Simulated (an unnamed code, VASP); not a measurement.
**Ta: VASP beside the unnamed code**

File POSCAR:

```
Ta
1.0
    2.9003720726      0.0000000000      0.0000000000
   -1.4501860363      2.5117958953      0.0000000000
    0.0000000000      0.0000000000      5.1662740000
Ta
2
Direct
    0.3333333333      0.6666666667      0.2500000000
    0.6666666667      0.3333333333      0.7500000000
```

INCAR.step1

```
SYSTEM = Ta
  PREC = Accurate
  ENCUT = 520
  ISMEAR = -1
  SIGMA = 0.05
  LREAL = .False.
  LASPH = .True.
  NELM = 150
  MAGMOM = 0 0 0 0 0 0
  LSORBIT = .True.
  GGA_COMPAT = .False.
  LMAXMIX = 4
  NBANDS = 34
  GGA = PE
  ALGO = Normal
  EDIFF = 1E-4
  LWAVE = .True.
  LCHARG = .False.
```

The input INCAR.step2:

```
SYSTEM = Ta
  PREC = Accurate
  ENCUT = 520
  EDIFF = 1E-6
  ISMEAR = -1
  SIGMA = 0.05
  LREAL = .False.
  LASPH = .True.
  NELM = 150
  ALGO = Normal
  ISIF = 2
  LWAVE = .False.
  LCHARG = .False.
  MAGMOM = 0 0 0 0 0 0
  LORBIT = 11
  LSORBIT = .True.
  GGA_COMPAT = .False.
  LORBMOM = .True.
  LMAXMIX = 4
  METAGGA = R2SCAN
  LMIXTAU = .True.
  NBANDS = 34
  ISTART = 1
```

Contents of KPOINTS:

```
regular mesh
0
Gamma
  11 11 5
  0 0 0
```

File input.yaml:

```yaml
crystal:
  lattice:
    - [2.9003720726, 0.0, 0.0]
    - [-1.4501860363, 2.5117958953, 0.0]
    - [0.0, 0.0, 5.166274]
  atoms:
    - { symbol: Ta, position: [0.3333333333, 0.6666666667, 0.25] }
    - { symbol: Ta, position: [0.6666666667, 0.3333333333, 0.75] }
hamiltonian:
  xc: r2scan
  pseudopotentials: { kind: paw_fr }
magnetization:
  noncollinear: true
  spin_orbit: true
kpoints:
  mp_grid: { grid: [11, 11, 5] }
  band_path:
    path:
      - [[0.0, 0.0, 0.0], [0.5, 0.0, 0.0], [0.3333333333, 0.3333333333, 0.0], [0.0, 0.0, 0.0], [0.0, 0.0, 0.5], [0.5, 0.0, 0.5], [0.3333333333, 0.3333333333, 0.5], [0.0, 0.0, 0.5]]
      - [[0.5, 0.0, 0.5], [0.5, 0.0, 0.0]]
      - [[0.3333333333, 0.3333333333, 0.0], [0.3333333333, 0.3333333333, 0.5]]
    npoints: 14
scf:
  occupations: { method: fermi_dirac, width: 0.05 }
  n_extra_bands: 6
output:
  forces: true
  stress: true
  eigenvalues: true
  fatbands: false
  write_density: true
  write_potential: true
  elf: true
  volumetric_format: npy
```

Alike in both runs: functional r2SCAN; k mesh 11 × 11 × 5; occupations fermi-dirac, width 0.05 eV; non-collinear spin, spin-orbit coupling.

|  | VASP | unnamed code |
| --- | --- | --- |
| version | VASP 6.6.1 | unnamed code |
| potentials or method | VASP PAW PBE potentials, release 64 (Ta_pv) | unnamed-code PAW |
| plane-wave cutoff (eV) | 520 | 500 |
| valence electrons in the cell | 22 | 26 |
| task | single point | band structure |

|  | VASP | unnamed code | unnamed code less VASP |
| --- | --- | --- | --- |
| pressure (GPa) | -3.3 | -3.7 | -0.41 |
| traceless stress, the component that is largest in VASP (GPa) | 0.72 | 0.10 | -0.614 |

VASP's potentials were made for PBE, not for r2SCAN. With one functional, cell and mesh, what is left measures potentials, basis and numerics. VASP's potentials hold 22 valence electrons a cell and the unnamed code's 26, so a difference there can come from the potentials and not from the codes.

Cost of the runs:

|  | VASP | unnamed code |
| --- | --- | --- |
| wall time | not given | 31 s |
| run on | 1 core | 2 threads |
| processor | Intel Xeon Platinum 8488C (Sapphire Rapids) | Arm Neoverse V1 |
| launch command | `mpirun -np 1 vasp_ncl > vasp.out` | `dft run input.yaml --threads 2 --pin off --max-ram 5632MiB --backend cpu --events-out ev --progress --plain --runs-dir out` |

Each time is that of a single run on a shared host, so it is rough. A time includes anything else that the run computed. The unnamed code was a development build. These times show the scale of the cost.
